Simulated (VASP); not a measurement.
# Ta16F (a cell with a defect) in VASP: single point with PBE

Aim: the single point of Ta16F (a cell with a defect) with PBE.

Program: VASP 6.6.1. These are calculated values, not measurements. Logs are shortened: lines on timing, memory, paths and dates and some standing lists are left out, and cuts for length are marked.

## (1) The cell of the first run

The cell holds a defect, 17 atoms: a = 6.641 Å, b = 6.641 Å, c = 6.641 Å, α = 90.00°, β = 90.00°, γ = 90.00°.

## (2) Single point, PBE

INCAR

```
  ALGO = Normal
  EDIFF = 1E-6
  ENCUT = 520
  GGA = PE
  ISIF = 2
  ISMEAR = 1
  LASPH = T
  LCHARG = F
  LREAL = Auto
  LWAVE = F
  NBANDS = 106
  NELM = 100
  PREC = Accurate
  SIGMA = 0.1
```

KPOINTS

```
k-points
0
Gamma
  3 3 3
```

POSCAR

```
Ta16F
1.0
    6.6414755500      0.0000000000      0.0000000000
    0.0000000000      6.6414755500      0.0000000000
    0.0000000000      0.0000000000      6.6414755500
Ta F
16 1
Direct
   -0.0035289823     -0.0006959211     -0.0005146072
    0.2502382825      0.2428714616      0.2430624666
   -0.0016489855     -0.0007107544      0.4994794336
    0.2502500232      0.2429056287      0.7558770124
   -0.0016415861      0.4993166640     -0.0005022511
    0.2502404129      0.7557613249      0.2430304163
    0.0505540377      0.4993807960      0.4994111025
    0.2502493672      0.7557235791      0.7559122121
    0.5040156881     -0.0007031705     -0.0005108470
    0.7502455620      0.2406065214      0.2407729267
    0.5021390639     -0.0007219823      0.4994703934
    0.7502426712      0.2406396412      0.7581444258
    0.5021320303      0.4993053264     -0.0004930211
    0.7502415805      0.7580438133      0.2407379466
    0.4499256077      0.4993631555      0.4994047515
    0.7502458231      0.7580025734      0.7581834236
    0.7502367129      0.4987977534      0.5000195308
```

Potentials or basis: VASP PAW PBE potentials, release 64 (Ta_pv, F).

On the command line:

```bash
> cat potpaw_PBE.64/Ta_pv/POTCAR potpaw_PBE.64/F/POTCAR > POTCAR
> mpirun -np 1 vasp_std > vasp.out
```

OUTCAR:

```text
EDIFF = 1E-6
   ENCUT = 520
   GGA = PE
   ISIF = 2
   ISMEAR = 1
   LASPH = T
   LREAL = Auto
   NELM = 100
   PREC = Accurate

 ion  position               nearest neighbor table
   1  0.996  0.999  0.999-  14 2.79  10 2.79  16 2.79  12 2.80   6 2.84   2 2.84   8 2.84   4 2.84
                             9 3.27   5 3.32   3 3.32   3 3.32   5 3.32   9 3.37
   2  0.250  0.243  0.243-  15 2.75   7 2.75   1 2.84   9 2.84  13 2.88   3 2.88   5 2.88  11 2.88
                             6 3.24   4 3.24  10 3.32  10 3.32   4 3.41   6 3.41
   3  0.998  0.999  0.499-  16 2.87  14 2.87  12 2.87  10 2.87   6 2.88   2 2.88   8 2.88   4 2.88
                            11 3.30   1 3.32   1 3.32   7 3.34   7 3.34  11 3.35
   4  0.250  0.243  0.756-  15 2.75   7 2.75   9 2.84   1 2.84  13 2.88   3 2.88  11 2.88   5 2.88
                             8 3.24   2 3.24  12 3.32  12 3.32   2 3.41   8 3.41
   5  0.998  0.499  0.999-  14 2.87  10 2.87  16 2.87  12 2.87   6 2.88   8 2.88   2 2.88   4 2.88
                            13 3.30   1 3.32   1 3.32   7 3.34   7 3.34  13 3.35
   6  0.250  0.756  0.243-   7 2.75  15 2.75   9 2.84   1 2.84  11 2.88   5 2.88   3 2.88  13 2.88
                             2 3.24   8 3.24  14 3.32  14 3.32   8 3.41   2 3.41
   7  0.051  0.499  0.499-  17 1.99  15 2.65   6 2.75   8 2.75   2 2.75   4 2.75  14 3.14  16 3.14
                            10 3.14  12 3.14   3 3.34   5 3.34   5 3.34   3 3.34
   8  0.250  0.756  0.756-   7 2.75  15 2.75   9 2.84   1 2.84   5 2.88  11 2.88  13 2.88   3 2.88
                             6 3.24   4 3.24  16 3.32  16 3.32   4 3.41   6 3.41
   9  0.504  0.999  0.999-  14 2.79  10 2.79  16 2.79  12 2.80   6 2.84   8 2.84   2 2.84   4 2.84
                             1 3.27  11 3.32  13 3.32  13 3.32  11 3.32   1 3.37
  10  0.750  0.241  0.241-  17 2.43   1 2.79   9 2.79  13 2.87   5 2.87   3 2.87  11 2.87  15 3.14
                             7 3.14  14 3.20  12 3.21   2 3.32   2 3.32  12 3.44  14 3.44
  11  0.502  0.999  0.499-  14 2.87  16 2.87  10 2.87  12 2.87   6 2.88   8 2.88   2 2.88   4 2.88
                             3 3.30   9 3.32   9 3.32  15 3.34  15 3.34   3 3.35
  12  0.750  0.241  0.758-  17 2.42   1 2.80   9 2.80   3 2.87  13 2.87  11 2.87   5 2.87  15 3.14
                             7 3.14  10 3.21  16 3.21   4 3.32   4 3.32  16 3.44  10 3.44
  13  0.502  0.499  1.000-  10 2.87  14 2.87  16 2.87  12 2.87   6 2.88   2 2.88   8 2.88   4 2.88
                             5 3.30   9 3.32   9 3.32  15 3.34  15 3.34   5 3.35
  14  0.750  0.758  0.241-  17 2.44   9 2.79   1 2.79  11 2.87  13 2.87   5 2.87   3 2.87   7 3.14
                            15 3.14  16 3.20  10 3.20   6 3.32   6 3.32  10 3.44  16 3.44
  15  0.450  0.499  0.499-  17 1.99   7 2.65   6 2.75   2 2.75   8 2.75   4 2.75  14 3.14  10 3.14
                            16 3.14  12 3.14  13 3.34  11 3.34  11 3.34  13 3.34
  16  0.750  0.758  0.758-  17 2.43   1 2.79   9 2.79   3 2.87  11 2.87   5 2.87  13 2.87   7 3.14
                            15 3.14  14 3.20  12 3.21   8 3.32   8 3.32  12 3.44  14 3.44
  17  0.750  0.499  0.500-  15 1.99   7 1.99  12 2.42  16 2.43  10 2.43  14 2.44

  LATTYP: Found a simple cubic cell.
 ALAT       =     6.6414755500

  Lattice vectors:

 A1 = (   6.6414755500,   0.0000000000,   0.0000000000)
 A2 = (   0.0000000000,   6.6414755500,   0.0000000000)
 A3 = (   0.0000000000,   0.0000000000,   6.6414755500)

Analysis of symmetry for initial positions (statically):
=====================================================================
 Subroutine PRICEL returns:
 Original cell was already a primitive cell.

 Routine SETGRP: Setting up the symmetry group for a
 simple cubic supercell.

 Subroutine GETGRP returns: Found  1 space group operations
 (whereof  1 operations were pure point group operations)
 out of a pool of 48 trial point group operations.

The static configuration has the point symmetry C_1 .

Analysis of symmetry for dynamics (positions and initial velocities):
=====================================================================
 Subroutine PRICEL returns:
 Original cell was already a primitive cell.

 Routine SETGRP: Setting up the symmetry group for a
 simple cubic supercell.

 Subroutine GETGRP returns: Found  1 space group operations
 (whereof  1 operations were pure point group operations)
 out of a pool of 48 trial point group operations.

The dynamic configuration has the point symmetry C_1 .

 Subroutine INISYM returns: Found  1 space group operations
 (whereof  1 operations are pure point group operations),
 and found     1 'primitive' translations

----------------------------------------------------------------------------------------

                                     Primitive cell
[... 67 lines left out ...]

  Shift w.r.t. Gamma in fractional coordinates (k-lattice)
     0.000000000  0.000000000  0.000000000

 Subroutine IBZKPT returns following result:
 ===========================================

 Found     14 irreducible k-points:

 Following reciprocal coordinates:
            Coordinates               Weight
  0.000000  0.000000  0.000000      1.000000
  0.333333  0.000000  0.000000      2.000000
  0.000000  0.333333  0.000000      2.000000
  0.000000  0.000000  0.333333      2.000000
  0.333333  0.333333  0.000000      2.000000
  0.000000  0.333333  0.333333      2.000000
  0.333333  0.000000  0.333333      2.000000
 -0.333333  0.333333  0.000000      2.000000
 -0.333333  0.000000  0.333333      2.000000
  0.000000 -0.333333  0.333333      2.000000
  0.333333  0.333333  0.333333      2.000000
 -0.333333  0.333333  0.333333      2.000000
 -0.333333 -0.333333  0.333333      2.000000
  0.333333 -0.333333  0.333333      2.000000
   k-points           NKPTS =     14   k-points in BZ     NKDIM =     14   number of bands    NBANDS=    106
   number of dos      NEDOS =    301   number of ions     NIONS =     17
   total plane-waves  NPLWV = 125000
   dimension x,y,z NGX =    50 NGY =   50 NGZ =   50
   dimension x,y,z NGXF=   100 NGYF=  100 NGZF=  100
   ions per type =              16   1
   NGX,Y,Z   is equivalent  to a cutoff of  12.52, 12.52, 12.52 a.u.
   NGXF,Y,Z  is equivalent  to a cutoff of  25.03, 25.03, 25.03 a.u.
 SYSTEM =  unknown system
   PREC   = accura    normal or accurate (medium, high low for compatibility)
   ISTART =      0    job   : 0-new  1-cont  2-samecut
   ICHARG =      2    charge: 1-file 2-atom 10-const
   ISPIN  =      1    spin polarized calculation?
   LNONCOLLINEAR =      F non collinear calculations
   LSORBIT =      F    spin-orbit coupling
   LASPH  =      T    aspherical Exc in radial PAW
   ENCUT  =  520.0 eV  38.22 Ry    6.18 a.u.  12.35 12.35 12.35*2*pi/ulx,y,z
   NELM   =    100;   NELMIN=  2; NELMDL= -5     # of ELM steps
   EDIFF  = 0.1E-05   stopping-criterion for ELM
   LREAL  =      T    real-space projection
   EDIFFG = 0.1E-04   stopping-criterion for IOM
   NSW    =      0    number of steps for IOM
   IBRION =     -1    ionic relax: 0-MD 1-quasi-New 2-CG
   NFREE  =      0    steps in history (QN), initial steepest desc. (CG)
   ISIF   =      2    stress and relaxation
   ISYM   =      2    0-nonsym 1-usesym 2-fastsym
   POTIM  = 0.5000    time-step for ionic-motion
   TEBEG  =    0.0;   TEEND  =   0.0 temperature during run
   PSTRESS=    0.0 pullay stress
   NELECT =     183.0000    total number of electrons
   NUPDOWN=      -1.0000    fix difference up-down
   EMIN   =  10.00;   EMAX   =-10.00  energy-range for DOS
   EFERMI =   0.00;   METHOD = LEGACY
   ISMEAR =     1;   SIGMA  =   0.10  broadening in eV -4-tet -1-fermi 0-gaus
   EFERMI_NEDOS =   21; number of points for ismear=-14 and -15
   IALGO  =     38    algorithm
   IMIX   =      4    mixing-type and parameters
     AMIX     =   0.40;   BMIX     =  1.00
     AMIX_MAG =   1.60;   BMIX_MAG =  1.00
  volume/ion in A,a.u.               =      17.23       116.29
  Fermi-wavevector in a.u.,A,eV,Ry     =   1.399460  2.644597 26.646866  1.958489
  Thomas-Fermi vector in A             =   2.522518
   LORBIT       =      0    0 simple, 1 ext, 2 COOP (PROOUT), +10 PAW based schemes
   GGA     = PE    functional components
   LHFCALC =     F    Hartree Fock is set to
   AEXX    =    0.0000 exact exchange contribution
   IVDW    =     0    specifies the selected vdW correction
   LEPSILON=     F    determine dielectric tensor
   LRPA    =     F    only Hartree local field effects (RPA)
 non-spin polarized calculation
 Methfessel and Paxton  Order N= 1 SIGMA  =   0.10
  energy-cutoff  :      520.00
  volume of cell :      292.95
 maximum number of plane-waves:      7893
 NGX is ok and might be reduce to    50

 number of electron     182.9999955 magnetization

 Free energy of the ion-electron system (eV)
  ---------------------------------------------------
  ext. energy  EPLUGINS =         0.00000000
  ---------------------------------------------------
  free energy    TOTEN  =      -191.63314716 eV

  energy without entropy =     -191.64589482  energy(sigma->0) =     -191.63739638

 E-fermi :   5.6761     XC(G=0): -12.6342

 val. band max:        5.6518523591   @ k =   0.0000  -0.3333   0.3333
 cond. band min:       5.6974506897   @ k =   0.3333   0.3333   0.0000
 fundamental gap:      0.0455983307
 Fermi energy:         5.6760581653

 k-point     1 :       0.0000    0.0000    0.0000
  band No.  band energies     occupation
      1     -29.3964      2.00000
      2     -28.7264      2.00000
      3     -28.7264      2.00000
      4     -28.6165      2.00000
      5     -28.6165      2.00000
      6     -28.6163      2.00000
[... 1473 lines left out ...]
    102       8.2997      0.00000
    103       8.3183      0.00000
 [bands above 103 left out]

------------------------ aborting loop because EDIFF is reached ----------------------------------------

  FORCE on cell =-STRESS in cart. coord.  units (eV):
  Direction    XX          YY          ZZ          XY          YZ          ZX
  --------------------------------------------------------------------------------------
  -------------------------------------------------------------------------------------
  Total       25.9523221      9.7673853      9.7660636      0.0021312      0.0009401      0.0001863
  in kB      141.9361662     53.4189278     53.4116992      0.0116557      0.0051415      0.0010188
  external PRESSURE =      82.9222644 kB  Pullay stress =       0.0000000 kB

 VOLUME and BASIS-vectors are now :
 -----------------------------------------------------------------------------
  energy-cutoff  :      520.00
  volume of cell :      292.95
      direct lattice vectors                 reciprocal lattice vectors
     6.641475550  0.000000000  0.000000000     0.150568950  0.000000000  0.000000000
     0.000000000  6.641475550  0.000000000     0.000000000  0.150568950  0.000000000
     0.000000000  0.000000000  6.641475550     0.000000000  0.000000000  0.150568950

 POSITION                                       TOTAL-FORCE (eV/Angst)
 -----------------------------------------------------------------------------------
      6.61804      6.63685      6.63806        -0.007926      0.000071      0.000088
      1.66195      1.61302      1.61429        -0.000081     -0.001566     -0.001231
      6.63052      6.63676      3.31728         0.000475     -0.000862     -0.000349
      1.66203      1.61325      5.02014         0.000007     -0.001349      0.001367
      6.63057      3.31620      6.63814         0.000093     -0.000560      0.000336
      1.66197      5.01937      1.61408         0.000768      0.001124     -0.001535
[... 9 lines left out ...]
      4.98274      5.03426      5.03546         0.000006      0.004724      0.004221
      4.98268      3.31275      3.32087        -0.000013      0.001429     -0.000921
 -----------------------------------------------------------------------------------
    total drift:                               -0.000139      0.001678     -0.000067

  FREE ENERGIE OF THE ION-ELECTRON SYSTEM (eV)
  ---------------------------------------------------
  free  energy   TOTEN  =      -191.6331471628 eV

  energy  without entropy=     -191.6458948200  energy(sigma->0) =     -191.63739638
```

Run time: 20 min. Hardware: 1 thread of Intel Xeon 8481C, shared host; peak memory 0.52 GiB.

What came out:

```
Free energy            : -191.6331 eV
Pressure               : 8.3 GPa
Largest force          : 0.063 eV/Å
Band gap on the k mesh : zero (an odd number of electrons rules out a gap without spin polarisation)
```

Forces on the atoms (eV/Å):
```
Ta  -0.008  0.000  0.000
Ta   0.000 -0.002 -0.001
Ta   0.000 -0.001  0.000
Ta   0.000 -0.001  0.001
Ta   0.000 -0.001  0.000
Ta   0.001  0.001 -0.002
Ta   0.062  0.001  0.001
Ta   0.000  0.001  0.001
Ta   0.007  0.001  0.000
Ta   0.000 -0.007 -0.007
Ta   0.000  0.001  0.000
Ta   0.000 -0.006  0.007
Ta   0.000  0.001  0.000
Ta   0.000  0.006 -0.006
Ta  -0.063  0.001  0.001
Ta   0.000  0.005  0.004
F    0.000  0.001 -0.001
```

Levels at points of the mesh, in eV from the Fermi level:
```csv
k point,band 87,band 88,band 89,band 90,band 91,band 92,band 93,band 94,band 95,band 96
"(0.00, 0.00, 0.00)",0.46,0.46,0.74,0.74,0.97,0.97,1.03,1.08,1.18,1.22
```

Caveat: spin-orbit coupling is left out, which moves the levels of the heavy elements.

The gap in the log of VASP goes by the Fermi energy; the results here count the filled bands.